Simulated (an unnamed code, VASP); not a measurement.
ScBiO3 in VASP and in the unnamed code

```
CELL_PARAMETERS angstrom
2.85654 1.64923 4.76892
-2.85654 1.64923 4.76892
0.00000 -3.29845 4.76892
ATOMIC_POSITIONS crystal
Sc 0.21699 0.21699 0.21699
Sc 0.71699 0.71699 0.71699
Bi 0.97498 0.97498 0.97498
Bi 0.47498 0.47498 0.47498
O 0.45610 0.88106 0.04930
O 0.38106 0.95610 0.54930
O 0.95610 0.54930 0.38106
O 0.88106 0.04930 0.45610
O 0.04930 0.45610 0.88106
O 0.54930 0.38106 0.95610
```

Change from the starting cell: polar distortion scaled by 0.25.

Alike in both runs: task single point; functional LDA; k mesh 6 × 6 × 6; no spin polarisation.

|  | VASP | unnamed code |
| --- | --- | --- |
| version | VASP 6.6.1 | unnamed code |
| potentials or method | VASP PAW LDA potentials, release 64 (Sc_sv, Bi_d, O), cutoff 600 eV | scalar-relativistic, plane waves, PAW |
| occupations | gaussian, width 0.01 eV | fixed |
| valence electrons in the cell | 88 | 88 |

The unnamed code gave:

| Quantity | Value |
| --- | --- |
| gap on the k mesh at the Fermi level (eV) | 2.14 |
| least direct gap on the mesh (eV) | 2.22 |
| pressure (GPa) | -10.2 |
| traceless stress, the component that is largest in VASP (GPa) | -1.75 |
| rms of the force components (eV/Å) | 0.321 |

Problem. Estimate VASP's values.

Solution. gap on the k mesh at the Fermi level (eV): 2.12; least direct gap on the mesh (eV): 2.20; pressure (GPa): -9.5; traceless stress, the component that is largest in VASP (GPa): -1.92; rms of the force components (eV/Å): 0.324.

LDA's correlation is that of Perdew and Zunger in VASP and of Perdew and Wang (1992) in the unnamed code. Atom by atom the forces differ by 0.005 eV/Å (rms over components).

Spin-orbit coupling is off throughout.

Cost of the runs:

- unnamed code: 11 s of wall time on 8 threads of an Intel Xeon Platinum 8124M (Skylake/Cascade Lake), started by `dft run input.yaml --threads 8 --pin off --max-ram 22528MiB --backend cpu --events-out ev --progress --plain --runs-dir out`.

Each run was timed once on a host shared with other jobs, which can slow it. A run may also have computed things that aren't shown. The unnamed code was a development build.
